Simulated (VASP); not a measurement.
Wanted: the native input for a VASP 6.6.1 run.

| Property | Result |
| --- | --- |
| Task | single point |
| Functional | PBE |
| Potentials or basis | VASP PAW PBE potentials, release 64 (Hg, Se) |
| Cutoff | 500 eV |
| k mesh | 6 × 6 × 4 |
| Occupations | gaussian, width 0.1 eV |
| Spin | no spin polarisation |
| Dipole correction | no |
| Further INCAR settings | ALGO = Normal; EDIFF = 1e-06; NBANDS = 19 |

The structure of HgSe2 lies in POSCAR:

```
HgSe2
1.0
    4.6991136921      0.0000000000      0.0000000000
   -2.3495568461      4.0695518326      0.0000000000
    0.0000000000      0.0000000000      3.8773109288
Hg Se
1 2
Direct
    0.0000000000      0.0000000000      0.0000000000
    0.3333333333      0.6666666667      0.5000000000
    0.6666666667      0.3333333333      0.5000000000
```

The input as run:

INCAR

```
SYSTEM = HgSe2
PREC     = Accurate       ! precision mode
ENCUT    = 500            ! plane-wave cutoff, eV
EDIFF    = 1E-6           ! SCF threshold, eV
ISMEAR   = 0              ! smearing method
SIGMA    = 0.1            ! smearing width, eV
LREAL    = .False.        ! projectors in reciprocal space
LASPH    = .True.         ! aspherical terms in the spheres
NELM     = 120            ! most SCF steps
ALGO     = Normal         ! electronic algorithm
ISIF     = 2              ! what is computed and relaxed
LWAVE    = .False.        ! write WAVECAR
LCHARG   = .False.        ! write CHGCAR
GGA      = PE             ! functional
NBANDS   = 19             ! bands
GGA_COMPAT= .False.
```

KPOINTS

```
regular mesh
0
Gamma
  6 6 4
  0 0 0
```

Potentials or basis: VASP PAW PBE potentials, release 64 (Hg, Se).

Launch:

```sh
$ cat potpaw_PBE.64/Hg/POTCAR potpaw_PBE.64/Se/POTCAR > POTCAR
$ mpirun -np 1 vasp_std > vasp.out
```

It gave:

The pressure is 0.2 GPa. The band gap on the k mesh is zero (bands 12 and 13 overlap by 1.47 eV).

Caveat: the k points lie up to 0.41 Å⁻¹ apart, too coarse for converged energies and pressures of a metal; spin-orbit coupling is left out, which moves the levels of the heavy elements.

Run time: 25 s on 1 thread of Intel Xeon 8481C, on a shared host, peak memory 0.19 GiB.
